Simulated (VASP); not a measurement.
# MoS2 in VASP: notebook, part 2 of 2

VASP 6.6.1. The steps go on from the part before.

## 4. Single point, PBE

File INCAR:

```
SYSTEM = MoS2
ALGO     = Normal         ! electronic algorithm
EDIFF    = 1E-6           ! SCF threshold, eV
ENCUT    = 500            ! plane-wave cutoff, eV
GGA      = PE             ! functional
GGA_COMPAT= .FALSE.      
ISIF     = 2              ! what is computed and relaxed
ISMEAR   = 0              ! smearing method
LASPH    = .TRUE.         ! aspherical terms in the spheres
LCHARG   = .FALSE.        ! write CHGCAR
LREAL    = .FALSE.        ! projectors in reciprocal space
LWAVE    = .FALSE.        ! write WAVECAR
NBANDS   = 49             ! bands
NELM     = 120            ! most SCF steps
PREC     = Accurate       ! precision mode
SIGMA    = 0.011          ! smearing width, eV
```

File KPOINTS:

```
k-points
0
G
  10 10 1
  0 0 0
```

File POSCAR:

```
MoS2
1.0
    3.1840155185      0.0000000000      0.0000000000
   -1.5920077592      2.7574383250      0.0000000000
    0.0000000000      0.0000000000     28.3873198000
Mo S
3 6
Direct
    0.3333333333      0.6666666667      0.2281647700
    0.3333333333      0.6666666667      0.7718352300
    0.6666666667      0.3333333333      0.0000000000
    0.6666666667      0.3333333333      0.1734930900
    0.6666666667      0.3333333333      0.7171875100
    0.3333333333      0.6666666667      0.9453341200
    0.6666666667      0.3333333333      0.2828124900
    0.6666666667      0.3333333333      0.8265069100
    0.3333333333      0.6666666667      0.0546658800
```

Potentials or basis: VASP PAW PBE potentials, release 64 (Mo_sv, S).

On the command line:

```bash
cat potpaw_PBE.64/Mo_sv/POTCAR potpaw_PBE.64/S/POTCAR > POTCAR
mpirun -np 1 vasp_std > vasp.out
```

OUTCAR:

```text
SYSTEM = MoS2
   EDIFF = 1E-6
   ENCUT = 500
   GGA = PE
   ISIF = 2
   ISMEAR = 0
   LASPH = .TRUE.
   LREAL = .FALSE.
   NELM = 120
   PREC = Accurate

 ion  position               nearest neighbor table
   1  0.333  0.667  0.228-   7 2.41   7 2.41   7 2.41   4 2.41   4 2.41   4 2.41
   2  0.333  0.667  0.772-   5 2.41   5 2.41   5 2.41   8 2.41   8 2.41   8 2.41
   3  0.667  0.333  0.000-   6 2.41   9 2.41   6 2.41   9 2.41   6 2.41   9 2.41
   4  0.667  0.333  0.173-   1 2.41   1 2.41   1 2.41
   5  0.667  0.333  0.717-   2 2.41   2 2.41   2 2.41
   6  0.333  0.667  0.945-   3 2.41   3 2.41   3 2.41
   7  0.667  0.333  0.283-   1 2.41   1 2.41   1 2.41
   8  0.667  0.333  0.827-   2 2.41   2 2.41   2 2.41
   9  0.333  0.667  0.055-   3 2.41   3 2.41   3 2.41

  LATTYP: Found a hexagonal cell.
 ALAT       =     3.1840155185
 C/A-ratio  =     8.9155720615

  Lattice vectors:

 A1 = (   3.1840155185,   0.0000000000,   0.0000000000)
 A2 = (  -1.5920077592,   2.7574383250,   0.0000000000)
 A3 = (   0.0000000000,   0.0000000000,  28.3873198000)

Analysis of symmetry for initial positions (statically):
[... 184 lines left out ...]
 k-point     1 :       0.0000    0.0000    0.0000
  band No.  band energies     occupation
      1     -58.5631      2.00000
      2     -58.5620      2.00000
      3     -58.5620      2.00000
      4     -32.7049      2.00000
      5     -32.7036      2.00000
      6     -32.7036      2.00000
[... 717 lines left out ...]
     48       5.7705      0.00000
     49       7.0396      0.00000

------------------------ aborting loop because EDIFF is reached ----------------------------------------

  FORCE on cell =-STRESS in cart. coord.  units (eV):
  Direction    XX          YY          ZZ          XY          YZ          ZX
  --------------------------------------------------------------------------------------
  -------------------------------------------------------------------------------------
  Total        0.7383335      0.7383335      2.2361038      0.0000000      0.0000000     -0.0000000
  in kB        4.7463286      4.7463286     14.3746463      0.0000000      0.0000000     -0.0000000
  external PRESSURE =       7.9557678 kB  Pullay stress =       0.0000000 kB

 VOLUME and BASIS-vectors are now :
 -----------------------------------------------------------------------------
  energy-cutoff  :      500.00
  volume of cell :      249.23
      direct lattice vectors                 reciprocal lattice vectors
     3.184015518  0.000000000  0.000000000     0.314068821  0.181327718  0.000000000
    -1.592007759  2.757438325  0.000000000     0.000000000  0.362655437  0.000000000
     0.000000000  0.000000000 28.387319800     0.000000000  0.000000000  0.035226996

 POSITION                                       TOTAL-FORCE (eV/Angst)
 -----------------------------------------------------------------------------------
     -0.00000      1.83829      6.47699         0.000000      0.000000      0.005120
     -0.00000      1.83829     21.91033         0.000000     -0.000000     -0.005120
      1.59201      0.91915      0.00000         0.000000      0.000000     -0.000000
      1.59201      0.91915      4.92500         0.000000     -0.000000     -0.155363
      1.59201      0.91915     20.35903        -0.000000      0.000000     -0.204202
     -0.00000      1.83829     26.83550        -0.000000      0.000000     -0.156414
      1.59201      0.91915      8.02829        -0.000000      0.000000      0.204202
      1.59201      0.91915     23.46232         0.000000     -0.000000      0.155363
     -0.00000      1.83829      1.55182        -0.000000      0.000000      0.156414
 -----------------------------------------------------------------------------------
    total drift:                                0.000000     -0.000000      0.000000

  FREE ENERGIE OF THE ION-ELECTRON SYSTEM (eV)
  ---------------------------------------------------
  free  energy   TOTEN  =       -65.5315631763 eV

  energy  without entropy=      -65.5315631763  energy(sigma->0) =      -65.53156318
```

OSZICAR:

```text
N       E                     dE             d eps       ncg     rms          rms(c)
DAV:   1     0.673917842428E+03    0.67392E+03   -0.42118E+04  1628   0.139E+03
DAV:   2    -0.247406632696E+02   -0.69866E+03   -0.67399E+03  1678   0.354E+02
DAV:   3    -0.684541270448E+02   -0.43713E+02   -0.42862E+02  1712   0.790E+01
[... 15 lines left out ...]
DAV:  19    -0.655315162680E+02   -0.42259E-04   -0.17444E-06  1160   0.543E-03    0.282E-03
DAV:  20    -0.655315417280E+02   -0.25460E-04   -0.65314E-07  1096   0.210E-03    0.338E-03
DAV:  21    -0.655315546348E+02   -0.12907E-04   -0.29940E-07  1040   0.178E-03    0.148E-03
DAV:  22    -0.655315616913E+02   -0.70565E-05   -0.19206E-07  1024   0.104E-03    0.534E-04
DAV:  23    -0.655315630753E+02   -0.13840E-05   -0.50647E-08   960   0.552E-04    0.235E-04
DAV:  24    -0.655315631763E+02   -0.10095E-06   -0.73682E-09   856   0.259E-04
   1 F= -.65531563E+02 E0= -.65531563E+02  d E =-.433700-115
```

stdout:

```text
POSCAR found type information on POSCAR MoS
 POSCAR found :  2 types and       9 ions
 scaLAPACK will be used
 LDA part: xc-table for (Slater+PW92), standard interpolation
 POSCAR, INCAR and KPOINTS ok, starting setup
 FFT: planning ... GRIDC
 FFT: planning ... GRID_SOFT
 FFT: planning ... GRID
 WAVECAR not read
 entering main loop
```

Wall time 7.2 min (1 thread of Intel Xeon 8259CL, shared host); peak memory 0.4 GiB.

Results:

| Item | Value |
| --- | --- |
| Free energy | -65.5316 eV |
| Largest force | 0.204 eV/Å |
| Band gap on the k mesh | 1.32 eV (least direct gap 1.88 eV) |

Forces in eV/Å, atoms in the order of the input:
```
Mo   0.000  0.000  0.005
Mo   0.000  0.000 -0.005
Mo   0.000  0.000  0.000
S    0.000  0.000 -0.155
S    0.000  0.000 -0.204
S    0.000  0.000 -0.156
S    0.000  0.000  0.204
S    0.000  0.000  0.155
S    0.000  0.000  0.156
```

Caveat: there is no dipole correction, which matters where the two faces differ.

## 5. Single point, PBEsol+D3(BJ)

This run uses another cell than the first one.

File INCAR:

```
SYSTEM = MoS2
ALGO     = Normal         ! electronic algorithm
EDIFF    = 1E-7           ! SCF threshold, eV
ENCUT    = 520            ! plane-wave cutoff, eV
GGA      = PS             ! functional
ISIF     = 2              ! what is computed and relaxed
ISMEAR   = -1             ! smearing method
IVDW     = 12             ! dispersion correction
LASPH    = .True.         ! aspherical terms in the spheres
LCHARG   = .False.        ! write CHGCAR
LREAL    = .False.        ! projectors in reciprocal space
LWAVE    = .False.        ! write WAVECAR
NBANDS   = 49             ! bands
NELM     = 100            ! most SCF steps
PREC     = Accurate       ! precision mode
SIGMA    = 0.05           ! smearing width, eV
```

File KPOINTS:

```
k-points
0
Gamma
  10 10 1
  0 0 0
```

File POSCAR:

```
MoS2
1.0
    3.1156735906      0.0000000000      0.0000000000
   -1.5578367953      2.6982524793      0.0000000000
    0.0000000000      0.0000000000     26.8576541926
Mo S
3 6
Direct
    0.3333333333      0.6666666667      0.2196681892
    0.3333333333      0.6666666667      0.7803318108
    0.6666666667      0.3333333333      0.0000000000
    0.6666666667      0.3333333333      0.1614615465
    0.6666666667      0.3333333333      0.7221250585
    0.3333333333      0.6666666667      0.9418278434
    0.6666666667      0.3333333333      0.2778749415
    0.6666666667      0.3333333333      0.8385384535
    0.3333333333      0.6666666667      0.0581721566
```

On the command line:

```bash
cat potpaw_PBE.64/Mo_sv/POTCAR potpaw_PBE.64/S/POTCAR > POTCAR
mpirun -np 1 vasp_std > vasp.out
```

Wall time 3.5 min (1 thread of AMD EPYC 7R13 (Zen 3), shared host); peak memory 0.37 GiB.

The run converged. Its results:

```yaml
Free_energy: -73.3730 eV
Largest_force: 0.014 eV/Å
Band_gap_on_the_k_mesh: 0.89 eV (least direct gap 2.03 eV)
Dispersion_energy_per_atom: -0.347 eV
```

Forces in eV/Å, atoms in the order of the input:
```
Mo   0.000  0.000 -0.014
Mo   0.000  0.000  0.014
Mo   0.000  0.000  0.000
S    0.000  0.000 -0.011
S    0.000  0.000  0.002
S    0.000  0.000  0.001
S    0.000  0.000 -0.002
S    0.000  0.000  0.011
S    0.000  0.000 -0.001
```

Levels at points of the mesh, in eV from the valence-band top:
```
           k point  band 35  band 36  band 37  band 38  band 39  band 40  band 41  band 42  band 43  band 44
(0.00, 0.00, 0.00)    -2.12    -1.74    -1.17    -0.34     0.00     2.18     2.18     2.20     2.20     2.23
(0.50, 0.00, 0.00)    -1.57    -1.51    -1.46    -1.42    -1.38     1.75     1.78     1.80     2.12     2.28
```

Caveat: three body term missing; there is no dipole correction, which matters where the two faces differ; the PAW data sets were made with another functional, which shifts forces and pressure a little.

## 6. Single point, PBEsol+D4

This run uses another cell than the first one.

File INCAR:

```
ALGO = Normal
EDIFF = 1E-6
ENCUT = 520
GGA = PS
ISIF = 2
ISMEAR = -1
IVDW = 13
LASPH = True
LCHARG = False
LREAL = False
LWAVE = False
NBANDS = 49
NELM = 60
PREC = Accurate
SIGMA = 0.05
```

File KPOINTS:

```
k-points
0
Gamma
  10 10 1
```

File POSCAR:

```
MoS2
1.0
    3.1233638212      0.0000000000      0.0000000000
   -1.5616819106      2.7049124145      0.0000000000
    0.0000000000      0.0000000000     27.1771120823
Mo S
3 6
Direct
    0.3333333333      0.6666666667      0.2195159363
    0.3333333333      0.6666666667      0.7804840637
    0.6666666667      0.3333333333      0.0000000000
    0.6666666667      0.3333333333      0.1620461225
    0.6666666667      0.3333333333      0.7230422521
    0.3333333333      0.6666666667      0.9425640511
    0.6666666667      0.3333333333      0.2769577479
    0.6666666667      0.3333333333      0.8379538775
    0.3333333333      0.6666666667      0.0574359489
```

Potentials or basis: VASP PAW PBE potentials, release 64 (Mo_sv, S).

On the command line:

```bash
cat potpaw_PBE.64/Mo_sv/POTCAR potpaw_PBE.64/S/POTCAR > POTCAR
mpirun -np 1 vasp_std > vasp.out
```

OUTCAR:

```text
EDIFF = 1E-6
   ENCUT = 520
   GGA = PS
   ISIF = 2
   ISMEAR = -1
   IVDW = 13
   LASPH = True
   LREAL = False
   NELM = 60
   PREC = Accurate

 ion  position               nearest neighbor table
   1  0.333  0.667  0.220-   7 2.39   7 2.39   7 2.39   4 2.39   4 2.39   4 2.39
   2  0.333  0.667  0.780-   5 2.39   5 2.39   5 2.39   8 2.39   8 2.39   8 2.39
   3  0.667  0.333  0.000-   6 2.39   9 2.39   6 2.39   9 2.39   6 2.39   9 2.39
   4  0.667  0.333  0.162-   1 2.39   1 2.39   1 2.39
   5  0.667  0.333  0.723-   2 2.39   2 2.39   2 2.39
[... 937 lines left out ...]
  Total      -0.00242    -0.00242    -0.04218     0.00000     0.00000     0.00000
  in kB      -0.01691    -0.01691    -0.29433     0.00000     0.00000     0.00000
  external pressure =       -0.11 kB  Pullay stress =        0.00 kB

 VOLUME and BASIS-vectors are now :
 -----------------------------------------------------------------------------
  energy-cutoff  :      520.00
  volume of cell :      229.60
      direct lattice vectors                 reciprocal lattice vectors
     3.123363821  0.000000000  0.000000000     0.320167632  0.184848869  0.000000000
    -1.561681911  2.704912414  0.000000000     0.000000000  0.369697738  0.000000000
     0.000000000  0.000000000 27.177112082     0.000000000  0.000000000  0.036795668

 POSITION                                       TOTAL-FORCE (eV/Angst)
 -----------------------------------------------------------------------------------
     -0.00000      1.80327      5.96581         0.000000     -0.000000      0.001911
     -0.00000      1.80327     21.21130         0.000000     -0.000000     -0.001911
      1.56168      0.90164      0.00000         0.000000     -0.000000      0.000000
      1.56168      0.90164      4.40395        -0.000000      0.000000      0.004315
      1.56168      0.90164     19.65020        -0.000000      0.000000     -0.001687
     -0.00000      1.80327     25.61617        -0.000000     -0.000000      0.002063
      1.56168      0.90164      7.52691        -0.000000      0.000000      0.001687
      1.56168      0.90164     22.77317        -0.000000      0.000000     -0.004315
     -0.00000      1.80327      1.56094        -0.000000     -0.000000     -0.002063
 -----------------------------------------------------------------------------------
    total drift:                                0.000000     -0.000000      0.000000

  FREE ENERGIE OF THE ION-ELECTRON SYSTEM (eV)
  ---------------------------------------------------
  free  energy   TOTEN  =       -72.3469263518 eV

  energy  without entropy=      -72.3469222203  energy(sigma->0) =      -72.34692429
```

stdout:

```text
POSCAR found type information on POSCAR MoS
 POSCAR found :  2 types and       9 ions
 scaLAPACK will be used
 -----------------------------------------------------------------------------
|                                                                             |
|                                                                             |
|     You enforced a specific xc type in the INCAR file but a different       |
|     I HOPE YOU KNOW WHAT YOU ARE DOING!                                     |
|                                                                             |
 -----------------------------------------------------------------------------

 LDA part: xc-table for (Slater+PW92), standard interpolation
 POSCAR, INCAR and KPOINTS ok, starting setup
 FFT: planning ... GRIDC
 FFT: planning ... GRID_SOFT
 FFT: planning ... GRID
 WAVECAR not read
 entering main loop
```

Run time: 3.7 min. Hardware: 1 thread of AMD EPYC 7R13 (Zen 3), shared host; peak memory 0.37 GiB.

Results:

```yaml
Free_energy: -72.3469 eV
Largest_force: 0.004 eV/Å
Band_gap_on_the_k_mesh: 0.96 eV (least direct gap 2.01 eV)
Dispersion_energy_per_atom: -0.229 eV
```

Forces in eV/Å, atoms in the order of the input:
```
Mo   0.000  0.000  0.002
Mo   0.000  0.000 -0.002
Mo   0.000  0.000  0.000
S    0.000  0.000  0.004
S    0.000  0.000 -0.002
S    0.000  0.000  0.002
S    0.000  0.000  0.002
S    0.000  0.000 -0.004
S    0.000  0.000 -0.002
```

Caveat: there is no dipole correction, which matters where the two faces differ; the PAW data sets were made with another functional, which shifts forces and pressure a little.

## 7. Summary

```tsv
task	level	cell	k mesh	cutoff (eV)	smearing	grid for exact exchange (PRECFOCK)	share of exact exchange	gap on the mesh (eV)	largest force (eV/Å)
relaxation of the atoms	PBE	atoms relaxed from a = 3.184, b = 3.198, c = 28.387 Å, angles 90.0, 90.0, 120.4°, 9 atoms, atomic positions A	7 × 7 × 1	520	fermi-dirac 0.05 eV	-	-	1.69	0.01
single point	PBE0	a = 3.184, b = 3.184, c = 28.387 Å, angles 90.0, 90.0, 120.0°, 9 atoms, atomic positions A	6 × 6 × 1	520	gaussian 0.01 eV	Fast	0.25	2.37	0.36
single point	PBE	a = 3.184, b = 3.184, c = 28.387 Å, angles 90.0, 90.0, 120.0°, 9 atoms, atomic positions A	10 × 10 × 1	500	gaussian 0.011 eV	-	-	1.32	0.20
single point	PBEsol+D3(BJ)	a = 3.116, b = 3.116, c = 26.858 Å, angles 90.0, 90.0, 120.0°, 9 atoms, atomic positions B	10 × 10 × 1	520	fermi-dirac 0.05 eV	-	-	0.89	0.01
single point	PBEsol+D4	a = 3.123, b = 3.123, c = 27.177 Å, angles 90.0, 90.0, 120.0°, 9 atoms, atomic positions C	10 × 10 × 1	520	fermi-dirac 0.05 eV	-	-	0.96	-
```

Alike in all rows: potentials or basis VASP PAW PBE potentials, release 64 (Mo_sv, S); no spin polarisation.

Caveats: there is no dipole correction, which matters where the two faces differ; the PAW data sets were made with another functional, which shifts forces and pressure a little (at least some runs); three body term missing (at least some runs).

Total energies depend on the potentials used, so only differences within one code and one set of settings carry meaning.
